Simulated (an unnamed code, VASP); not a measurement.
**One calculation of SiNi, two programs**

```
Si Ni
1.0
     5.09067    0.00000    0.00000
     0.00000    3.30375    0.00000
     0.00000    0.00000    5.47885
Si Ni
4 4
Direct
  0.31976 0.75000 0.08553
  0.18024 0.25000 0.58553
  0.81976 0.75000 0.41447
  0.68024 0.25000 0.91447
  0.00887 0.25000 0.18735
  0.49113 0.75000 0.68735
  0.50887 0.25000 0.31265
  0.99113 0.75000 0.81265
```

Alike in both runs: functional LDA; k mesh 6 × 9 × 6; occupations gaussian, width 0.05 eV; no spin polarisation.

The unnamed code relaxed the structure, and its values are those at the end. VASP's run is a single point on that final structure, the one shown.

|  | VASP | unnamed code |
| --- | --- | --- |
| version | VASP 6.6.1 | unnamed code |
| potentials or method | VASP PAW LDA potentials, release 64 (Si, Ni) | scalar-relativistic, plane waves, PAW |
| plane-wave cutoff (eV) | 600 | 420 |
| valence electrons in the cell | 56 | 88 |

The unnamed code gave:

```
pressure (GPa)                     : 0.0
rms of the force components (eV/Å) : 0.000
```

Problem. What did VASP give for the same quantities?

Solution. Pressure (GPa): 0.3; rms of the force components (eV/Å): 0.007.

LDA's correlation is that of Perdew and Zunger in VASP and of Perdew and Wang (1992) in the unnamed code. VASP's potentials hold 56 valence electrons a cell and the unnamed code's 88, so a difference there can come from the potentials and not from the codes.

Run times:

- unnamed code: 69 s of wall time on 2 threads of an Intel Xeon at 2.3 GHz, started by `dft run input.yaml --threads 2 --pin off --max-ram 8192MiB --backend cpu --events-out ev --progress --plain --runs-dir out`.

Each run was timed once on a host shared with other jobs, which can slow it. The unnamed code's time covers its whole relaxation, of 10 steps. The unnamed code was a development build.
